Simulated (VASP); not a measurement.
# InAs in VASP: a series of runs

Runs on InAs. Level: LDA. Tasks: single point.

Program: VASP 6.6.1. These are calculated values, not measurements. Logs are shortened: lines on timing, memory, paths and dates and some standing lists are left out, and cuts for length are marked.

### Step 1. The cell of the first run

The cell holds a slab with vacuum, 6 atoms: a = 4.262 Å, b = 6.027 Å, c = 20.262 Å, α = 90.00°, β = 90.00°, γ = 90.00°.

### Step 2. Single point, LDA

The input, INCAR:

```
PREC     = Accurate       # precision mode
ENCUT    = 520            # plane-wave cutoff, eV
EDIFF    = 1E-7           # SCF threshold, eV
ISMEAR   = -1             # smearing method
SIGMA    = 0.02           # smearing width, eV
LREAL    = False          # projectors in reciprocal space
LASPH    = True           # aspherical terms in the spheres
NELM     = 80             # most SCF steps
ALGO     = Normal         # electronic algorithm
ISIF     = 2              # what is computed and relaxed
LWAVE    = False          # write WAVECAR
LCHARG   = False          # write CHGCAR
LDIPOL   = True         
IDIPOL   = 3            
DIPOL    = 0.5 0.5 0.500
GGA      = CA             # functional
NBANDS   = 36             # bands
```

The input, KPOINTS:

```
regular mesh
0
Gamma
  6 5 1
```

The input, POSCAR:

```
InAs
1.0
    4.2617729329      0.0000000000      0.0000000000
    0.0000000000      6.0270570815      0.0000000000
    0.0000000000      0.0000000000     20.2618000000
In As
3 3
Direct
    0.2500000000      0.0884780689      0.4141598534
    0.7500000000      0.6728073470      0.5000197022
    0.2500000000      0.0885193679      0.5858190640
    0.7500000000      0.8685925860      0.3825832016
    0.2500000000      0.4129259366      0.4999810229
    0.7500000000      0.8686766937      0.6174371558
```

Potentials or basis: VASP PAW LDA potentials, release 64 (In_d, As).

Launch:

```bash
cat potpaw_LDA.64/In_d/POTCAR potpaw_LDA.64/As/POTCAR > POTCAR
mpirun -np 1 vasp_std > vasp.out
```

OUTCAR:

```text
PREC = Accurate
   ENCUT = 520
   EDIFF = 1E-7
   ISMEAR = -1
   LREAL = False
   LASPH = True
   NELM = 80
   ISIF = 2
   GGA = CA

 ion  position               nearest neighbor table
   1  0.250  0.088  0.414-   4 2.59   4 2.59   5 2.62   3 3.48   2 3.72   2 3.72
   2  0.750  0.673  0.500-   5 2.64   5 2.64   6 2.66   4 2.66   3 3.72   3 3.72   1 3.72   1 3.72

   3  0.250  0.089  0.586-   6 2.59   6 2.59   5 2.62   1 3.48   2 3.72   2 3.72
   4  0.750  0.869  0.383-   1 2.59   1 2.59   2 2.66
   5  0.250  0.413  0.500-   1 2.62   3 2.62   2 2.64   2 2.64
   6  0.750  0.869  0.617-   3 2.59   3 2.59   2 2.66

  LATTYP: Found a simple orthorhombic cell.
 ALAT       =     4.2617729329
 B/A-ratio  =     1.4142135624
 C/A-ratio  =     4.7543124233

  Lattice vectors:

 A1 = (   4.2617729329,   0.0000000000,   0.0000000000)
 A2 = (   0.0000000000,   6.0270570815,   0.0000000000)
 A3 = (   0.0000000000,   0.0000000000,  20.2618000000)

Analysis of symmetry for initial positions (statically):
=====================================================================
 Subroutine PRICEL returns:
 Original cell was already a primitive cell.

 Routine SETGRP: Setting up the symmetry group for a
 simple orthorhombic supercell.

 Subroutine GETGRP returns: Found  2 space group operations
 (whereof  1 operations were pure point group operations)
 out of a pool of  8 trial point group operations.

The static configuration has the point symmetry C_1 .
 The point group associated with its full space group is C_1h.

Analysis of symmetry for dynamics (positions and initial velocities):
=====================================================================
 Subroutine PRICEL returns:
 Original cell was already a primitive cell.

 Routine SETGRP: Setting up the symmetry group for a
 simple orthorhombic supercell.

 Subroutine GETGRP returns: Found  2 space group operations
 (whereof  1 operations were pure point group operations)
 out of a pool of  8 trial point group operations.

The dynamic configuration has the point symmetry C_1 .
 The point group associated with its full space group is C_1h.

 Subroutine INISYM returns: Found  2 space group operations
 (whereof  1 operations are pure point group operations),
 and found     1 'primitive' translations

----------------------------------------------------------------------------------------

                                     Primitive cell

  volume of cell :     520.4436
[... 93 lines left out ...]
   TEBEG  =    0.0;   TEEND  =   0.0 temperature during run
   PSTRESS=    0.0 pullay stress
   NELECT =      54.0000    total number of electrons
   NUPDOWN=      -1.0000    fix difference up-down
   EMIN   =  10.00;   EMAX   =-10.00  energy-range for DOS
   EFERMI =   0.00;   METHOD = LEGACY
   ISMEAR =    -1;   SIGMA  =   0.02  broadening in eV -4-tet -1-fermi 0-gaus
   EFERMI_NEDOS =   21; number of points for ismear=-14 and -15
   IALGO  =     38    algorithm
   IMIX   =      4    mixing-type and parameters
     AMIX     =   0.40;   BMIX     =  1.00
     AMIX_MAG =   1.60;   BMIX_MAG =  1.00
  volume/ion in A,a.u.               =      86.74       585.35
  Fermi-wavevector in a.u.,A,eV,Ry     =   0.769275  1.453719  8.051708  0.591784
  Thomas-Fermi vector in A             =   1.870228
   LORBIT       =      0    0 simple, 1 ext, 2 COOP (PROOUT), +10 PAW based schemes
   GGA     = CA    functional components
   LHFCALC =     F    Hartree Fock is set to
   AEXX    =    0.0000 exact exchange contribution
   IVDW    =     0    specifies the selected vdW correction
   LEPSILON=     F    determine dielectric tensor
   LRPA    =     F    only Hartree local field effects (RPA)
 non-spin polarized calculation
  energy-cutoff  :      520.00
  volume of cell :      520.44
 maximum number of plane-waves:     14080
 NGX is ok and might be reduce to    32
   NGX = 15   NGY = 23   NGZ = 75

 dipolmoment           0.000000      0.000000     -0.000012 electrons x Angstroem

 number of electron      54.0000010 magnetization

 dipolmoment           0.000000      0.000000      0.000018 electrons x Angstroem

 Free energy of the ion-electron system (eV)
  ---------------------------------------------------
  ext. energy  EPLUGINS =         0.00000000
  ---------------------------------------------------
  free energy    TOTEN  =       -24.90182710 eV

  energy without entropy =      -24.90180326  energy(sigma->0) =      -24.90181518

 E-fermi :  -1.9685     XC(G=0):  -3.6830

 val. band max:       -2.1038373615   @ k =   0.0000   0.0000   0.0000
 cond. band min:      -1.8331908762   @ k =   0.5000   0.0000   0.0000
 fundamental gap:      0.2706464853
 Fermi energy:        -1.9685141265

 k-point     1 :       0.0000    0.0000    0.0000
  band No.  band energies     occupation
      1     -16.6159      2.00000
      2     -16.5777      2.00000
      3     -16.5451      2.00000
      4     -16.4453      2.00000
      5     -16.4333      2.00000
      6     -16.4198      2.00000
[... 457 lines left out ...]
     35       2.8629      0.00000
     36       3.7137      0.00000

------------------------ aborting loop because EDIFF is reached ----------------------------------------

 vacuum level on the upper side and lower side of the slab       (xc-potential included)        -0.089        -0.089

  FORCE on cell =-STRESS in cart. coord.  units (eV):
  Direction    XX          YY          ZZ          XY          YZ          ZX
  --------------------------------------------------------------------------------------
  -------------------------------------------------------------------------------------
  Total       -2.2285903     -1.8613387      0.1251784      0.0000000     -0.0001446      0.0000000
  in kB       -6.8606802     -5.7301019      0.3853599      0.0000000     -0.0004450      0.0000000
  external PRESSURE =      -4.0684741 kB  Pullay stress =       0.0000000 kB

 VOLUME and BASIS-vectors are now :
 -----------------------------------------------------------------------------
  energy-cutoff  :      520.00
  volume of cell :      520.44
      direct lattice vectors                 reciprocal lattice vectors
     4.261772933  0.000000000  0.000000000     0.234644130  0.000000000  0.000000000
     0.000000000  6.027057081  0.000000000     0.000000000  0.165918455  0.000000000
     0.000000000  0.000000000 20.261800000     0.000000000  0.000000000  0.049353957

 POSITION                                       TOTAL-FORCE (eV/Angst)
 -----------------------------------------------------------------------------------
      1.06544      0.53326      8.39162         0.000000      0.006407     -0.003273
      3.19633      4.05505     10.13130         0.000000     -0.005398     -0.000573
      1.06544      0.53351     11.86975         0.000000      0.006512      0.003478
      3.19633      5.23506      7.75182         0.000000     -0.010279     -0.031334
      1.06544      2.48873     10.13052         0.000000      0.013169      0.000602
      3.19633      5.23556     12.51039         0.000000     -0.010410      0.031099
 -----------------------------------------------------------------------------------
    total drift:                                0.000000      0.000375      0.000024

  FREE ENERGIE OF THE ION-ELECTRON SYSTEM (eV)
  ---------------------------------------------------
  free  energy   TOTEN  =       -24.9018270979 eV

  energy  without entropy=      -24.9018032626  energy(sigma->0) =      -24.90181518

 vacuum level on the upper side and lower side of the slab         2.919         2.919
```

OSZICAR:

```text
N       E                     dE             d eps       ncg     rms          rms(c)
DAV:   1     0.428857760229E+03    0.42886E+03   -0.21534E+04   928   0.121E+03
DAV:   2     0.213285232236E+02   -0.40753E+03   -0.39990E+03   984   0.307E+02
DAV:   3    -0.240412541930E+02   -0.45370E+02   -0.44755E+02  1052   0.138E+02
DAV:   4    -0.260737628115E+02   -0.20325E+01   -0.20276E+01  1068   0.325E+01
[... 17 lines left out ...]
DAV:  22    -0.249018210811E+02   -0.10026E-04   -0.36537E-07   720   0.342E-03    0.801E-04
DAV:  23    -0.249018238759E+02   -0.27947E-05   -0.71910E-08   776   0.136E-03    0.613E-04
DAV:  24    -0.249018264362E+02   -0.25604E-05   -0.80471E-08   700   0.156E-03    0.155E-04
DAV:  25    -0.249018270674E+02   -0.63119E-06   -0.14832E-08   728   0.751E-04    0.261E-04
DAV:  26    -0.249018270979E+02   -0.30495E-07   -0.12774E-09   620   0.348E-04
   1 F= -.24901827E+02 E0= -.24901815E+02  d E =-.238353E-04
```

stdout:

```text
POSCAR found type information on POSCAR InAs
 POSCAR found :  2 types and       6 ions
 scaLAPACK will be used
 LDA part: xc-table for (Slater(with rela. corr.)+CA(PZ))
 , standard interpolation
 POSCAR, INCAR and KPOINTS ok, starting setup
 FFT: planning ... GRIDC
 FFT: planning ... GRID_SOFT
 FFT: planning ... GRID
 WAVECAR not read
 entering main loop
```

It took 7.7 min on 1 thread of Intel Xeon 6975P-C (Granite Rapids), shared host; peak memory 0.51 GiB.

Results:

| Item | Value |
| --- | --- |
| Free energy | -24.9018 eV |
| Largest force | 0.033 eV/Å |
| Band gap on the k mesh | 0.27 eV (least direct gap 0.81 eV) |

Forces in eV/Å, atoms in the order of the input:
```
In   0.000  0.006 -0.003
In   0.000 -0.005 -0.001
In   0.000  0.007  0.003
As   0.000 -0.010 -0.031
As   0.000  0.013  0.001
As   0.000 -0.010  0.031
```

Levels at points of the mesh, in eV from the valence-band top:
```csv
k point,band 24,band 25,band 26,band 27,band 28,band 29,band 30,band 31
"(0.00, 0.00, 0.00)",-1.01,-0.78,-0.76,0.00,0.81,1.62,2.17,2.57
"(0.50, 0.00, 0.00)",-1.69,-1.42,-1.40,-0.70,0.27,1.88,2.38,2.81
```

Caveat: spin-orbit coupling is left out, which moves the levels of the heavy elements.

### Step 3. Single point, LDA

The input, INCAR:

```
SYSTEM = InAs
PREC = Accurate
ENCUT = 520
EDIFF = 1E-6
ISMEAR = -1
SIGMA = 0.02
LREAL = .False.
LASPH = .True.
NELM = 100
ALGO = Normal
ISIF = 2
LWAVE = .False.
LCHARG = .False.
GGA = CA
NBANDS = 36
```

The input, KPOINTS:

```
regular mesh
0
Gamma
  6 5 1
  0 0 0
```

POSCAR is that of step 2.

Potentials or basis: VASP PAW LDA potentials, release 64 (In_d, As).

Launch:

```bash
cat potpaw_LDA.64/In_d/POTCAR potpaw_LDA.64/As/POTCAR > POTCAR
mpirun -np 1 vasp_std > vasp.out
```

Run time: 9.4 min. Hardware: 1 thread of Intel Xeon 8259CL, shared host; peak memory 0.51 GiB.

The run converged. Its results:

- Free energy: -24.9018 eV
- Largest force: 0.033 eV/Å
- Band gap on the k mesh: 0.27 eV (least direct gap 0.81 eV)

Forces in eV/Å, atoms in the order of the input:
```
In   0.000  0.006 -0.003
In   0.000 -0.005 -0.001
In   0.000  0.006  0.003
As   0.000 -0.010 -0.031
As   0.000  0.013  0.001
As   0.000 -0.010  0.031
```

Levels at points of the mesh, in eV from the valence-band top:
```tsv
k point	band 23	band 24	band 25	band 26	band 27	band 28	band 29	band 30	band 31	band 32
(0.00, 0.00, 0.00)	-1.83	-1.01	-0.78	-0.76	0.00	0.81	1.62	2.17	2.57	3.52
(0.50, 0.00, 0.00)	-1.71	-1.69	-1.42	-1.40	-0.70	0.27	1.88	2.38	2.81	3.30
```

Caveat: spin-orbit coupling is left out, which moves the levels of the heavy elements.
